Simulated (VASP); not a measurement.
# B2Se (P6_3/mmc) in VASP: notebook

Runs on B2Se. Level: PBE. Tasks: single point, relaxation of cell and atoms.

All numbers are computed with VASP 6.6.1; they aren't measurements. Logs are shortened: lines on timing, memory, paths and dates and some standing lists are left out, and cuts for length are marked.

## 1. The cell of the first run

It takes space group P6_3/mmc (No. 194, hexagonal). Conventional cell: a = 2.971 Å, b = 2.971 Å, c = 9.318 Å, α = 90.00°, β = 90.00°, γ = 120.00°. Within 2.3 Å of B (site symmetry 3m) lie 3 B at 1.76 Å and 1 Se at 2.13 Å. Se (site symmetry -6m2) has 2 B at 2.13 Å within 2.8 Å.

## 2. Single point, PBE

Contents of INCAR:

```
SYSTEM = B2Se
PREC = Accurate
ENCUT = 500
EDIFF = 1E-6
ISMEAR = 0
SIGMA = 0.1
LREAL = .FALSE.
LASPH = .TRUE.
NELM = 120
ALGO = Normal
ISIF = 2
LWAVE = .FALSE.
LCHARG = .FALSE.
GGA = PE
NBANDS = 21
GGA_COMPAT = .FALSE.
```

Contents of KPOINTS:

```
Automatic mesh
0
G
  6 6 2
  0 0 0
```

Contents of POSCAR:

```
B2Se
1.0
    2.9706258376      0.0000000000      0.0000000000
   -1.4853129188      2.5726374405      0.0000000000
    0.0000000000      0.0000000000      9.3177461286
B Se
4 2
Direct
    0.3333333333      0.6666666667      0.4788592765
    0.6666666667      0.3333333333     -0.0211407235
    0.3333333333      0.6666666667      1.0211407235
    0.6666666667      0.3333333333      0.5211407235
    0.3333333333      0.6666666667      0.2500000000
    0.6666666667      0.3333333333      0.7500000000
```

Potentials or basis: VASP PAW PBE potentials, release 64 (B, Se).

On the command line:

```sh
cat potpaw_PBE.64/B/POTCAR potpaw_PBE.64/Se/POTCAR > POTCAR
mpirun -np 1 vasp_std > vasp.out
```

OUTCAR:

```text
SYSTEM = B2Se
   PREC = Accurate
   ENCUT = 500
   EDIFF = 1E-6
   ISMEAR = 0
   LREAL = .FALSE.
   LASPH = .TRUE.
   NELM = 120
   ISIF = 2
   GGA = PE

 ion  position               nearest neighbor table
   1  0.333  0.667  0.479-   4 1.76   4 1.76   4 1.76   5 2.13
   2  0.667  0.333  0.979-   3 1.76   3 1.76   3 1.76   6 2.13
   3  0.333  0.667  0.021-   2 1.76   2 1.76   2 1.76   5 2.13
   4  0.667  0.333  0.521-   1 1.76   1 1.76   1 1.76   6 2.13
   5  0.333  0.667  0.250-   1 2.13   3 2.13
   6  0.667  0.333  0.750-   2 2.13   4 2.13

  LATTYP: Found a hexagonal cell.
 ALAT       =     2.9706258376
 C/A-ratio  =     3.1366273095

  Lattice vectors:

 A1 = (   2.9706258376,   0.0000000000,   0.0000000000)
 A2 = (  -1.4853129188,   2.5726374405,   0.0000000000)
 A3 = (   0.0000000000,   0.0000000000,   9.3177461286)

Analysis of symmetry for initial positions (statically):
=====================================================================
 Subroutine PRICEL returns:
 Original cell was already a primitive cell.

 Routine SETGRP: Setting up the symmetry group for a
 hexagonal supercell.

 Subroutine GETGRP returns: Found 24 space group operations
 (whereof 12 operations were pure point group operations)
 out of a pool of 24 trial point group operations.

The static configuration has the point symmetry D_3d.
 The point group associated with its full space group is D_6h.

Analysis of symmetry for dynamics (positions and initial velocities):
=====================================================================
 Subroutine PRICEL returns:
 Original cell was already a primitive cell.

 Routine SETGRP: Setting up the symmetry group for a
 hexagonal supercell.

 Subroutine GETGRP returns: Found 24 space group operations
 (whereof 12 operations were pure point group operations)
 out of a pool of 24 trial point group operations.

The dynamic configuration has the point symmetry D_3d.
 The point group associated with its full space group is D_6h.

 Subroutine INISYM returns: Found 24 space group operations
 (whereof 12 operations are pure point group operations),
 and found     1 'primitive' translations

----------------------------------------------------------------------------------------

                                     Primitive cell

  volume of cell :      71.2094

  direct lattice vectors                    reciprocal lattice vectors
     2.970625838  0.000000000  0.000000000     0.336629402  0.194353076  0.000000000
    -1.485312919  2.572637440  0.000000000     0.000000000  0.388706152  0.000000000
     0.000000000  0.000000000  9.317746129     0.000000000  0.000000000  0.107322091

  length of vectors
     2.970625838  2.970625838  9.317746129     0.388706152  0.388706152  0.107322091

  position of ions in fractional coordinates (direct lattice)
     0.333333333  0.666666667  0.478859277
     0.666666667  0.333333333  0.978859277
     0.333333333  0.666666667  0.021140723
     0.666666667  0.333333333  0.521140723
     0.333333333  0.666666667  0.250000000
     0.666666667  0.333333333  0.750000000

  ion indices of the primitive-cell ions
   primitive index   ion index
                 1           1
                 2           2
                 3           3
                 4           4
                 5           5
                 6           6

----------------------------------------------------------------------------------------

 KPOINTS: Automatic mesh

Automatic generation of k-mesh.
 Grid dimensions read from file:
 generate k-points for:    6    6    2

 Generating k-lattice:

  Cartesian coordinates                     Fractional coordinates (reciprocal lattice)
     0.056104900  0.032392179  0.000000000     0.166666667  0.000000000  0.000000000
     0.000000000  0.064784359  0.000000000     0.000000000  0.166666667  0.000000000
     0.000000000  0.000000000  0.053661046     0.000000000  0.000000000  0.500000000

  Length of vectors
     0.064784359  0.064784359  0.053661046

  Shift w.r.t. Gamma in fractional coordinates (k-lattice)
     0.000000000  0.000000000  0.000000000

 Subroutine IBZKPT returns following result:
 ===========================================

 Found     14 irreducible k-points:

 Following reciprocal coordinates:
            Coordinates               Weight
  0.000000  0.000000  0.000000      1.000000
  0.166667  0.000000  0.000000      6.000000
  0.333333  0.000000  0.000000      6.000000
  0.500000  0.000000  0.000000      3.000000
  0.166667  0.166667  0.000000      6.000000
  0.333333  0.166667  0.000000     12.000000
  0.333333  0.333333  0.000000      2.000000
  0.000000  0.000000  0.500000      1.000000
  0.166667  0.000000  0.500000      6.000000
  0.333333  0.000000  0.500000      6.000000
  0.500000  0.000000  0.500000      3.000000
  0.166667  0.166667  0.500000      6.000000
  0.333333  0.166667  0.500000     12.000000
  0.333333  0.333333  0.500000      2.000000
   k-points           NKPTS =     14   k-points in BZ     NKDIM =     14   number of bands    NBANDS=     21
   number of dos      NEDOS =    301   number of ions     NIONS =      6
   total plane-waves  NPLWV =  40320
   dimension x,y,z NGX =    24 NGY =   24 NGZ =   70
   dimension x,y,z NGXF=    48 NGYF=   48 NGZF=  140
   ions per type =               4   2
   NGX,Y,Z   is equivalent  to a cutoff of  13.43, 13.43, 12.49 a.u.
   NGXF,Y,Z  is equivalent  to a cutoff of  26.86, 26.86, 24.98 a.u.
 SYSTEM =  B2Se
   PREC   = accura    normal or accurate (medium, high low for compatibility)
   ISTART =      0    job   : 0-new  1-cont  2-samecut
   ICHARG =      2    charge: 1-file 2-atom 10-const
   ISPIN  =      1    spin polarized calculation?
   LNONCOLLINEAR =      F non collinear calculations
   LSORBIT =      F    spin-orbit coupling
   LASPH  =      T    aspherical Exc in radial PAW
   ENCUT  =  500.0 eV  36.75 Ry    6.06 a.u.   5.42  5.42 16.99*2*pi/ulx,y,z
   NELM   =    120;   NELMIN=  2; NELMDL= -5     # of ELM steps
   EDIFF  = 0.1E-05   stopping-criterion for ELM
   LREAL  =      F    real-space projection
   EDIFFG = 0.1E-04   stopping-criterion for IOM
   NSW    =      0    number of steps for IOM
   IBRION =     -1    ionic relax: 0-MD 1-quasi-New 2-CG
   NFREE  =      0    steps in history (QN), initial steepest desc. (CG)
   ISIF   =      2    stress and relaxation
   ISYM   =      2    0-nonsym 1-usesym 2-fastsym
   POTIM  = 0.5000    time-step for ionic-motion
   TEBEG  =    0.0;   TEEND  =   0.0 temperature during run
   PSTRESS=    0.0 pullay stress
   NELECT =      24.0000    total number of electrons
   NUPDOWN=      -1.0000    fix difference up-down
   EMIN   =  10.00;   EMAX   =-10.00  energy-range for DOS
   EFERMI =   0.00;   METHOD = LEGACY
   ISMEAR =     0;   SIGMA  =   0.10  broadening in eV -4-tet -1-fermi 0-gaus
   EFERMI_NEDOS =   21; number of points for ismear=-14 and -15
   IALGO  =     38    algorithm
   IMIX   =      4    mixing-type and parameters
     AMIX     =   0.40;   BMIX     =  1.00
     AMIX_MAG =   1.60;   BMIX_MAG =  1.00
  volume/ion in A,a.u.               =      11.87        80.09
  Fermi-wavevector in a.u.,A,eV,Ry     =   1.139286  2.152938 17.659990  1.297973
  Thomas-Fermi vector in A             =   2.275990
   LORBIT       =      0    0 simple, 1 ext, 2 COOP (PROOUT), +10 PAW based schemes
   GGA     = PE    functional components
   LHFCALC =     F    Hartree Fock is set to
   AEXX    =    0.0000 exact exchange contribution
   IVDW    =     0    specifies the selected vdW correction
   LEPSILON=     F    determine dielectric tensor
   LRPA    =     F    only Hartree local field effects (RPA)
 non-spin polarized calculation
 Gauss-broadening in eV      SIGMA  =   0.10
  energy-cutoff  :      500.00
  volume of cell :       71.21
 maximum number of plane-waves:      1846
 NGX is ok and might be reduce to    24

 number of electron      23.9999997 magnetization

 Free energy of the ion-electron system (eV)
  ---------------------------------------------------
  ext. energy  EPLUGINS =         0.00000000
  ---------------------------------------------------
  free energy    TOTEN  =       -30.41546658 eV

  energy without entropy =      -30.40998122  energy(sigma->0) =      -30.41272390

 E-fermi :   5.2694     XC(G=0): -10.9829

 val. band max:        5.0531204755   @ k =   0.1667   0.0000   0.0000
 cond. band min:       5.2735016968   @ k =   0.1667   0.0000   0.0000
 fundamental gap:      0.2203812214
 Fermi energy:         5.2693936932

 k-point     1 :       0.0000    0.0000    0.0000
  band No.  band energies     occupation
      1     -10.8423      2.00000
      2     -10.4877      2.00000
      3      -6.4308      2.00000
      4      -3.8759      2.00000
      5      -2.4604      2.00000
      6       3.5044      2.00000
[... 13 lines left out ...]
     20      13.6667      0.00000
     21      14.1109      0.00000

 k-point     2 :       0.1667    0.0000    0.0000
  band No.  band energies     occupation
      1     -10.3508      2.00000
      2     -10.0030      2.00000
      3      -5.9446      2.00000
      4      -3.4414      2.00000
      5      -2.0102      2.00000
      6       3.6064      2.00000
[... 13 lines left out ...]
     20      15.0229      0.00000
     21      15.2309      0.00000

 k-point     3 :       0.3333    0.0000    0.0000
  band No.  band energies     occupation
      1      -9.0311      2.00000
      2      -8.7336      2.00000
      3      -4.5274      2.00000
      4      -2.3089      2.00000
      5      -0.9638      2.00000
      6      -0.0941      2.00000
[... 13 lines left out ...]
     20      13.8005      0.00000
     21      14.2903      0.00000
[... 217 lines left out ...]
 k-point    13 :       0.3333    0.1667    0.5000
  band No.  band energies     occupation
      1      -7.9630      2.00000
      2      -7.9630      2.00000
      3      -2.6823      2.00000
      4      -2.6823      2.00000
      5      -0.6625      2.00000
      6      -0.6625      2.00000
[... 13 lines left out ...]
     20      13.8999      0.00000
     21      15.0555      0.00000

 k-point    14 :       0.3333    0.3333    0.5000
  band No.  band energies     occupation
      1      -7.3985      2.00000
      2      -7.3985      2.00000
      3      -1.8206      2.00000
      4      -1.8206      2.00000
      5      -0.1348      2.00000
      6      -0.1348      2.00000
[... 13 lines left out ...]
     20      14.8490      0.00000
     21      16.1514      0.00000

------------------------ aborting loop because EDIFF is reached ----------------------------------------

  FORCE on cell =-STRESS in cart. coord.  units (eV):
  Direction    XX          YY          ZZ          XY          YZ          ZX
  --------------------------------------------------------------------------------------
  -------------------------------------------------------------------------------------
  Total        0.0041346      0.0041346      0.1553743     -0.0000000      0.0000000      0.0000000
  in kB        0.0930272      0.0930272      3.4958459     -0.0000000      0.0000000      0.0000000
  external PRESSURE =       1.2273001 kB  Pullay stress =       0.0000000 kB

 VOLUME and BASIS-vectors are now :
 -----------------------------------------------------------------------------
  energy-cutoff  :      500.00
  volume of cell :       71.21
      direct lattice vectors                 reciprocal lattice vectors
     2.970625838  0.000000000  0.000000000     0.336629402  0.194353076  0.000000000
    -1.485312919  2.572637440  0.000000000     0.000000000  0.388706152  0.000000000
     0.000000000  0.000000000  9.317746129     0.000000000  0.000000000  0.107322091

 POSITION                                       TOTAL-FORCE (eV/Angst)
 -----------------------------------------------------------------------------------
     -0.00000      1.71509      4.46189        -0.000000     -0.000000      0.003407
      1.48531      0.85755      9.12076        -0.000000      0.000000      0.003407
     -0.00000      1.71509      0.19698        -0.000000     -0.000000     -0.003407
      1.48531      0.85755      4.85586         0.000000      0.000000     -0.003407
     -0.00000      1.71509      2.32944         0.000000     -0.000000     -0.000000
      1.48531      0.85755      6.98831        -0.000000      0.000000     -0.000000
 -----------------------------------------------------------------------------------
    total drift:                                0.000000     -0.000000      0.000000

  FREE ENERGIE OF THE ION-ELECTRON SYSTEM (eV)
  ---------------------------------------------------
  free  energy   TOTEN  =       -30.4154665782 eV

  energy  without entropy=      -30.4099812231  energy(sigma->0) =      -30.41272390
```

Run time: 24 s. Hardware: 1 thread of Intel Xeon 8481C, shared host; peak memory 0.18 GiB.

What came out:

```yaml
Free_energy: -30.4155 eV
Pressure: 0.1 GPa
Largest_force: 0.003 eV/Å
Band_gap_on_the_k_mesh: zero (bands 12 and 13 overlap by 5.78 eV)
```

Forces in eV/Å, atoms in the order of the input:
```
B    0.000  0.000  0.003
B    0.000  0.000  0.003
B    0.000  0.000 -0.003
B    0.000  0.000 -0.003
Se   0.000  0.000  0.000
Se   0.000  0.000  0.000
```

Caveat: the k points lie up to 0.41 Å⁻¹ apart, too coarse for converged energies and pressures of a metal.

## 3. Relaxation of cell and atoms, PBE

This run uses another cell than the first one, of 12.24 Å³/atom.

Contents of INCAR:

```
  ALGO = Normal
  EDIFF = 1E-7
  EDIFFG = -0.04
  ENCUT = 500
  GGA = PE
  GGA_COMPAT = False
  IBRION = 2
  ISIF = 3
  ISMEAR = 0
  LASPH = True
  LCHARG = False
  LREAL = False
  LWAVE = False
  NELM = 120
  NELMIN = 4
  NSW = 90
  PREC = Accurate
  SIGMA = 0.1
```

Contents of KPOINTS:

```
k-points
0
Gamma
  6 6 2
```

Contents of POSCAR:

```
B2Se
1.0
    2.7932329401      0.0000000000      0.0000000000
   -1.3966164700      2.4190106848      0.0000000000
    0.0000000000      0.0000000000     10.8645307173
B Se
4 2
Direct
    0.3333333333      0.6666666667      0.6275000000
    0.6666666667      0.3333333333      0.1275000000
    0.3333333333      0.6666666667      0.8725000000
    0.6666666667      0.3333333333      0.3725000000
    0.3333333333      0.6666666667      0.2500000000
    0.6666666667      0.3333333333      0.7500000000
```

Potentials or basis: VASP PAW PBE potentials, release 64 (B, Se).

On the command line:

```sh
cat potpaw_PBE.64/B/POTCAR potpaw_PBE.64/Se/POTCAR > POTCAR
mpirun -np 1 vasp_std > vasp.out
```

Run time: 6.2 min. Hardware: 1 thread of Intel Xeon (Emerald Rapids), shared host; peak memory 0.19 GiB.

It converged, with:

| Quantity | Value |
| --- | --- |
| Free energy | -30.4155 eV |
| Relaxed volume | 11.86 Å³/atom |
| Relaxed cell | a = 2.968 Å, b = 2.968 Å, c = 9.327 Å, α = 90.00°, β = 90.00°, γ = 120.00° |
| Space group after relaxing (to 0.1 Å) | P6_3/mmc (No. 194) |
| Pressure after relaxing | 0.2 GPa |
| Band gap on the k mesh | zero (bands 12 and 13 overlap by 5.75 eV) |

Forces in eV/Å, atoms in the order of the input:
```
B    0.000  0.000 -0.003
B    0.000  0.000 -0.003
B    0.000  0.000  0.003
B    0.000  0.000  0.003
Se   0.000  0.000  0.000
Se   0.000  0.000  0.000
```

Stress tensor (GPa, compression positive):
```
0.32 0.00 0.00
0.00 0.32 0.00
0.00 0.00 0.03
```

Final structure:
```cif
data_structure
_symmetry_space_group_name_H-M 'P 1'
_symmetry_Int_Tables_number 1
_cell_length_a 2.9681
_cell_length_b 2.9681
_cell_length_c 9.3274
_cell_angle_alpha 90.000
_cell_angle_beta 90.000
_cell_angle_gamma 120.000
_cell_volume 71.16
loop_
_atom_site_label
_atom_site_type_symbol
_atom_site_fract_x
_atom_site_fract_y
_atom_site_fract_z
_atom_site_occupancy
B1 B 0.33333 0.66667 0.47887 1
B2 B 0.66667 0.33333 0.97887 1
B3 B 0.33333 0.66667 0.02113 1
B4 B 0.66667 0.33333 0.52113 1
Se1 Se 0.33333 0.66667 0.25000 1
Se2 Se 0.66667 0.33333 0.75000 1
```

Levels at points of the mesh, in eV from the Fermi level:
```tsv
k point	band 8	band 9	band 10	band 11	band 12	band 13	band 14	band 15	band 16
(0.00, 0.00, 0.00)	0.90	0.90	1.67	1.67	2.50	2.50	3.86	3.86	6.53
(0.50, 0.00, 0.00)	-4.25	-3.92	-2.19	-1.67	-0.85	0.27	1.75	2.48	4.19
(0.00, 0.00, 0.50)	1.17	1.17	1.17	3.00	3.00	3.27	3.27	3.27	3.27
(0.50, 0.00, 0.50)	-5.39	-2.33	-2.33	-1.37	-1.37	1.10	1.10	2.56	2.56
```

Caveat: the k points lie up to 0.41 Å⁻¹ apart in the final cell, too coarse for converged energies and pressures of a metal.

The gap in the log of VASP goes by the Fermi energy; the results here count the filled bands.